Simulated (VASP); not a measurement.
Runs of VASP 6.6.1 on SrPrI. The structure is that of space group P4/mmm (No. 123), or close to it. The cells are those of the table. 

```csv
task,cell,k mesh,smearing,gap on the mesh (eV),pressure (GPa),relaxed volume (Å³/atom)
single point,"a = 5.187, b = 5.187, c = 6.208 Å, 3 atoms",10 × 10 × 8,tetrahedron,none,0.0,-
single point,"a = 5.244, b = 5.244, c = 6.225 Å, 3 atoms",4 × 4 × 4,gaussian 0.1 eV,none,0.0,-
single point,"a = 5.187, b = 5.187, c = 6.208 Å, 3 atoms",10 × 10 × 8,gaussian 0.1 eV,none,0.0,-
single point,"a = 4.693, b = 4.693, c = 5.798 Å, 3 atoms",4 × 4 × 4,gaussian 0.1 eV,none,5.3,-
relaxation of cell and atoms,"relaxed from a = 5.244, b = 5.244, c = 6.225 Å, 3 atoms",10 × 10 × 8,gaussian 0.1 eV,none,0.0,55.94
relaxation of cell and atoms,"relaxed from a = 4.693, b = 4.693, c = 5.798 Å, 3 atoms",4 × 4 × 4,gaussian 0.1 eV,none,0.0,(a)
```

Alike in all rows: level PBE; potentials or basis VASP PAW PBE potentials, release 64 (Sr_sv, Pr_3, I), 4f in core; no spin polarisation.

Question: Fill in the values left out.

Answer: (a) 56.85.

Caveats: spin-orbit coupling is left out, which moves the levels of the heavy elements; the 4f electrons are frozen in the core, so they carry no moment and show no levels; the run has no spin polarisation; tetrahedron occupations give inexact forces and stress in metals (at least some runs); the cell stands under pressure (at least some runs); the volume moved by over 15 % at a fixed basis, so the end points are rough (at least some runs).

A k mesh can miss the band edges, and the runs leave out spin-orbit coupling on I, Pr, Sr.

A gap of «none» marks levels without a gap at the run's occupations.

Wall time of the runs with 3 atoms in the input: PBE single point (4 runs), 43 s to 7.1 min each; PBE cell relaxation (2 runs), 3.8 to 6.7 min each. They ran on one MPI rank of Intel Xeon 6975P-C (Granite Rapids) or Intel Xeon Platinum 8488C (Sapphire Rapids). Launch command: `mpirun -np 1 vasp_std > vasp.out`. The times give a sense of scale, and aren't a controlled comparison. The hosts were shared with other jobs.
